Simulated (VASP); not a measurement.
# Br (R-3m) in VASP: further runs

Runs on Br. Level: PBEsol. Tasks: single point, relaxation of cell and atoms.

Everything below comes from runs of VASP 6.6.1. Logs are shortened: lines on timing, memory, paths and dates and some standing lists are left out, and cuts for length are marked.

## 1. The cell of the first run

Symmetry: R-3m, No. 166, trigonal system. Conventional cell: a = 4.353 Å, b = 4.353 Å, c = 12.107 Å, α = 90.00°, β = 90.00°, γ = 120.00°. Br (site symmetry 3m) has 6 Br at 2.91 to 3.59 Å within 3.8 Å.

## 2. Single point, PBEsol

INCAR reads:

```
SYSTEM = Br
ALGO = Normal ; EDIFF = 1E-6
ENCUT = 500 ; GGA = PS
GGA_COMPAT = .False. ; ISIF = 2
ISMEAR = 0 ; LASPH = .True.
LCHARG = .False. ; LREAL = .False.
LWAVE = .False. ; NBANDS = 14
NELM = 120 ; PREC = Accurate
SIGMA = 0.1
```

KPOINTS reads:

```
k-points
0
Gamma
  6 6 6
  0 0 0
```

POSCAR reads:

```
Br
1.0
    2.1763374288      1.2565090003      4.0357568339
   -2.1763374288      1.2565090003      4.0357568339
    0.0000000000     -2.5130180007      4.0357568339
Br
2
Direct
    0.2275400000      0.2275400000      0.2275400000
    0.7724600000      0.7724600000      0.7724600000
```

Potentials or basis: VASP PAW PBE potentials, release 64 (Br).

The run is started by

```sh
$ cat potpaw_PBE.64/Br/POTCAR > POTCAR
$ mpirun -np 1 vasp_std > vasp.out
```

OUTCAR:

```text
SYSTEM = Br
   EDIFF = 1E-6
   ENCUT = 500
   GGA = PS
   ISIF = 2
   ISMEAR = 0
   LASPH = .True.
   LREAL = .False.
   NELM = 120
   PREC = Accurate

 ion  position               nearest neighbor table
   1  0.228  0.228  0.228-
   2  0.772  0.772  0.772-

  LATTYP: Found a trigonal (rhomboedric) cell.
 ALAT       =     4.7542184104
 COS(alpha) =     0.5808936906

  Lattice vectors:

 A1 = (   2.1763374288,   1.2565090003,   4.0357568339)
 A2 = (  -2.1763374288,   1.2565090003,   4.0357568339)
 A3 = (   0.0000000000,  -2.5130180007,   4.0357568339)

Analysis of symmetry for initial positions (statically):
=====================================================================
 Subroutine PRICEL returns:
 Original cell was already a primitive cell.

 Routine SETGRP: Setting up the symmetry group for a
 trigonal (rhombohedral) supercell.

 Subroutine GETGRP returns: Found 12 space group operations
 (whereof 12 operations were pure point group operations)
 out of a pool of 12 trial point group operations.

The static configuration has the point symmetry D_3d.

Analysis of symmetry for dynamics (positions and initial velocities):
=====================================================================
 Subroutine PRICEL returns:
 Original cell was already a primitive cell.

 Routine SETGRP: Setting up the symmetry group for a
 trigonal (rhombohedral) supercell.

 Subroutine GETGRP returns: Found 12 space group operations
 (whereof 12 operations were pure point group operations)
 out of a pool of 12 trial point group operations.

The dynamic configuration has the point symmetry D_3d.

 Subroutine INISYM returns: Found 12 space group operations
 (whereof 12 operations are pure point group operations),
 and found     1 'primitive' translations

----------------------------------------------------------------------------------------

                                     Primitive cell

  volume of cell :      66.2168

  direct lattice vectors                    reciprocal lattice vectors
     2.176337429  1.256509000  4.035756834     0.229743786  0.132642637  0.082594999
    -2.176337429  1.256509000  4.035756834    -0.229743786  0.132642637  0.082594999
     0.000000000 -2.513018001  4.035756834     0.000000000 -0.265285273  0.082594999

  length of vectors
     4.754218410  4.754218410  4.754218410     0.277845659  0.277845659  0.277845659

  position of ions in fractional coordinates (direct lattice)
     0.227540000  0.227540000  0.227540000
     0.772460000  0.772460000  0.772460000

  ion indices of the primitive-cell ions
   primitive index   ion index
                 1           1
                 2           2

----------------------------------------------------------------------------------------

 KPOINTS: k-points

Automatic generation of k-mesh.
 Grid dimensions read from file:
 generate k-points for:    6    6    6

 Generating k-lattice:

  Cartesian coordinates                     Fractional coordinates (reciprocal lattice)
     0.038290631  0.022107106  0.013765833     0.166666667  0.000000000 -0.000000000
    -0.038290631  0.022107106  0.013765833     0.000000000  0.166666667 -0.000000000
     0.000000000 -0.044214212  0.013765833     0.000000000  0.000000000  0.166666667

  Length of vectors
     0.046307610  0.046307610  0.046307610

  Shift w.r.t. Gamma in fractional coordinates (k-lattice)
     0.000000000  0.000000000  0.000000000

 Subroutine IBZKPT returns following result:
 ===========================================

 Found     32 irreducible k-points:

 Following reciprocal coordinates:
            Coordinates               Weight
  0.000000  0.000000  0.000000      1.000000
  0.166667 -0.000000  0.000000      6.000000
  0.333333 -0.000000  0.000000      6.000000
  0.500000 -0.000000  0.000000      3.000000
  0.166667  0.166667  0.000000      6.000000
  0.333333  0.166667  0.000000     12.000000
[... 16 lines left out ...]
  0.500000  0.500000  0.166667      6.000000
 -0.333333  0.500000  0.166667     12.000000
 [... further k-points ...]
   k-points           NKPTS =     32   k-points in BZ     NKDIM =     32   number of bands    NBANDS=     14
   number of dos      NEDOS =    301   number of ions     NIONS =      2
   total plane-waves  NPLWV =  46656
   dimension x,y,z NGX =    36 NGY =   36 NGZ =   36
   dimension x,y,z NGXF=    72 NGYF=   72 NGZF=   72
   ions per type =               2
   NGX,Y,Z   is equivalent  to a cutoff of  12.59, 12.59, 12.59 a.u.
   NGXF,Y,Z  is equivalent  to a cutoff of  25.18, 25.18, 25.18 a.u.
 SYSTEM =  Br
   PREC   = accura    normal or accurate (medium, high low for compatibility)
   ISTART =      0    job   : 0-new  1-cont  2-samecut
   ICHARG =      2    charge: 1-file 2-atom 10-const
   ISPIN  =      1    spin polarized calculation?
   LNONCOLLINEAR =      F non collinear calculations
   LSORBIT =      F    spin-orbit coupling
   LASPH  =      T    aspherical Exc in radial PAW
   ENCUT  =  500.0 eV  36.75 Ry    6.06 a.u.   8.67  8.67  8.67*2*pi/ulx,y,z
   NELM   =    120;   NELMIN=  2; NELMDL= -5     # of ELM steps
   EDIFF  = 0.1E-05   stopping-criterion for ELM
   LREAL  =      F    real-space projection
   EDIFFG = 0.1E-04   stopping-criterion for IOM
   NSW    =      0    number of steps for IOM
   IBRION =     -1    ionic relax: 0-MD 1-quasi-New 2-CG
   NFREE  =      0    steps in history (QN), initial steepest desc. (CG)
   ISIF   =      2    stress and relaxation
   ISYM   =      2    0-nonsym 1-usesym 2-fastsym
   POTIM  = 0.5000    time-step for ionic-motion
   TEBEG  =    0.0;   TEEND  =   0.0 temperature during run
   PSTRESS=    0.0 pullay stress
   NELECT =      14.0000    total number of electrons
   NUPDOWN=      -1.0000    fix difference up-down
   EMIN   =  10.00;   EMAX   =-10.00  energy-range for DOS
   EFERMI =   0.00;   METHOD = LEGACY
   ISMEAR =     0;   SIGMA  =   0.10  broadening in eV -4-tet -1-fermi 0-gaus
   EFERMI_NEDOS =   21; number of points for ismear=-14 and -15
   IALGO  =     38    algorithm
   IMIX   =      4    mixing-type and parameters
     AMIX     =   0.40;   BMIX     =  1.00
     AMIX_MAG =   1.60;   BMIX_MAG =  1.00
  volume/ion in A,a.u.               =      33.11       223.43
  Fermi-wavevector in a.u.,A,eV,Ry     =   0.975277  1.843007 12.941399  0.951166
  Thomas-Fermi vector in A             =   2.105804
   LORBIT       =      0    0 simple, 1 ext, 2 COOP (PROOUT), +10 PAW based schemes
   GGA     = PS    functional components
   LHFCALC =     F    Hartree Fock is set to
   AEXX    =    0.0000 exact exchange contribution
   IVDW    =     0    specifies the selected vdW correction
   LEPSILON=     F    determine dielectric tensor
   LRPA    =     F    only Hartree local field effects (RPA)
 non-spin polarized calculation
 Gauss-broadening in eV      SIGMA  =   0.10
  energy-cutoff  :      500.00
  volume of cell :       66.22
 maximum number of plane-waves:      1694
 NGX is ok and might be reduce to    36
   NGX = 17   NGY = 17   NGZ = 17

 number of electron      14.0000000 magnetization

 Free energy of the ion-electron system (eV)
  ---------------------------------------------------
  ext. energy  EPLUGINS =         0.00000000
  ---------------------------------------------------
  free energy    TOTEN  =        -2.46017781 eV

  energy without entropy =       -2.44075792  energy(sigma->0) =       -2.45046787

 E-fermi :   0.0606     XC(G=0):  -8.2614

 val. band max:        0.0464176943   @ k =  -0.1667   0.1667   0.1667
 cond. band min:       0.0677723142   @ k =  -0.1667   0.1667   0.0000
 fundamental gap:      0.0213546200
 Fermi energy:         0.0606226010

 k-point     1 :       0.0000    0.0000    0.0000
  band No.  band energies     occupation
      1     -15.2834      2.00000
      2     -12.9290      2.00000
      3      -2.7087      2.00000
      4      -2.7087      2.00000
      5      -2.5934      2.00000
      6      -0.4611      2.00000
      7      -0.1573      1.99795
      8      -0.1573      1.99795
      9       5.9092      0.00000
     10       8.0145      0.00000
     11       8.3207      0.00000
     12       8.3207      0.00000
     13       9.5265      0.00000
     14       9.5265      0.00000

 k-point     2 :       0.1667   -0.0000    0.0000
  band No.  band energies     occupation
      1     -15.1460      2.00000
      2     -13.0905      2.00000
      3      -2.8479      2.00000
      4      -2.7677      2.00000
      5      -2.5256      2.00000
      6      -0.6470      2.00000
      7      -0.3556      2.00000
      8      -0.2331      1.99997
      9       6.7245      0.00000
     10       7.6095      0.00000
     11       8.2112      0.00000
     12       8.5367      0.00000
     13      10.3874      0.00000
     14      10.5767      0.00000

 k-point     3 :       0.3333   -0.0000    0.0000
  band No.  band energies     occupation
      1     -14.7717      2.00000
      2     -13.5137      2.00000
      3      -3.0620      2.00000
      4      -2.8765      2.00000
      5      -2.3832      2.00000
      6      -1.2419      2.00000
      7      -0.4988      2.00000
      8      -0.3912      2.00000
      9       7.5909      0.00000
     10       8.3856      0.00000
     11       8.8696      0.00000
     12       9.5831      0.00000
     13      12.1052      0.00000
     14      12.2662      0.00000
[... 324 lines left out ...]
 k-point    23 :       0.5000    0.5000    0.1667
  band No.  band energies     occupation
      1     -14.6334      2.00000
      2     -13.6002      2.00000
      3      -4.0807      2.00000
      4      -3.2881      2.00000
      5      -3.0790      2.00000
      6      -0.1724      1.99902
      7       0.2407      0.01089
      8       0.6501      0.00000
      9       6.6703      0.00000
     10       8.7634      0.00000
     11      10.2483      0.00000
     12      11.0240      0.00000
     13      11.9237      0.00000
     14      11.9670      0.00000

 k-point    24 :      -0.3333    0.5000    0.1667
  band No.  band energies     occupation
      1     -14.4116      2.00000
      2     -13.8190      2.00000
      3      -4.1426      2.00000
      4      -3.7008      2.00000
      5      -2.8121      2.00000
      6      -0.5205      2.00000
      7       0.5187      0.00000
      8       0.8339      0.00000
      9       6.8558      0.00000
     10       8.6736      0.00000
     11       9.5703      0.00000
     12      10.8752      0.00000
     13      12.3707      0.00000
     14      13.0399      0.00000

 [... further k-points ...]

------------------------ aborting loop because EDIFF is reached ----------------------------------------

  FORCE on cell =-STRESS in cart. coord.  units (eV):
  Direction    XX          YY          ZZ          XY          YZ          ZX
  --------------------------------------------------------------------------------------
  -------------------------------------------------------------------------------------
  Total        0.0441534      0.0441534     -1.7631249      0.0000000      0.0000000      0.0000000
  in kB        1.0683339      1.0683339    -42.6604656      0.0000000      0.0000000      0.0000000
  external PRESSURE =     -13.5079326 kB  Pullay stress =       0.0000000 kB

 VOLUME and BASIS-vectors are now :
 -----------------------------------------------------------------------------
  energy-cutoff  :      500.00
  volume of cell :       66.22
      direct lattice vectors                 reciprocal lattice vectors
     2.176337429  1.256509000  4.035756834     0.229743786  0.132642637  0.082594999
    -2.176337429  1.256509000  4.035756834    -0.229743786  0.132642637  0.082594999
     0.000000000 -2.513018001  4.035756834     0.000000000 -0.265285273  0.082594999

 POSITION                                       TOTAL-FORCE (eV/Angst)
 -----------------------------------------------------------------------------------
      0.00000     -0.00000      2.75489         0.000000     -0.000000      0.705499
      0.00000     -0.00000      9.35238         0.000000      0.000000     -0.705499
 -----------------------------------------------------------------------------------
    total drift:                               -0.000000      0.000000     -0.000000

  FREE ENERGIE OF THE ION-ELECTRON SYSTEM (eV)
  ---------------------------------------------------
  free  energy   TOTEN  =        -2.4601778121 eV

  energy  without entropy=       -2.4407579237  energy(sigma->0) =       -2.45046787
```

Run time: 29 s. Hardware: 1 thread of Intel Xeon 8481C, shared host; peak memory 0.19 GiB.

What came out:

| Property | Result |
| --- | --- |
| Free energy | -2.4602 eV |
| Pressure | -1.4 GPa |
| Largest force | 0.705 eV/Å |
| Band gap on the k mesh | zero (bands 7 and 8 overlap by 1.34 eV) |

Forces in eV/Å, atoms in the order of the input:
```
Br   0.000  0.000  0.705
Br   0.000  0.000 -0.705
```

Caveat: the PAW data sets were made with another functional, which shifts forces and pressure a little.

(Part 1 of 2 ends here.)

The gap in the log of VASP goes by the Fermi energy; the results here count the filled bands.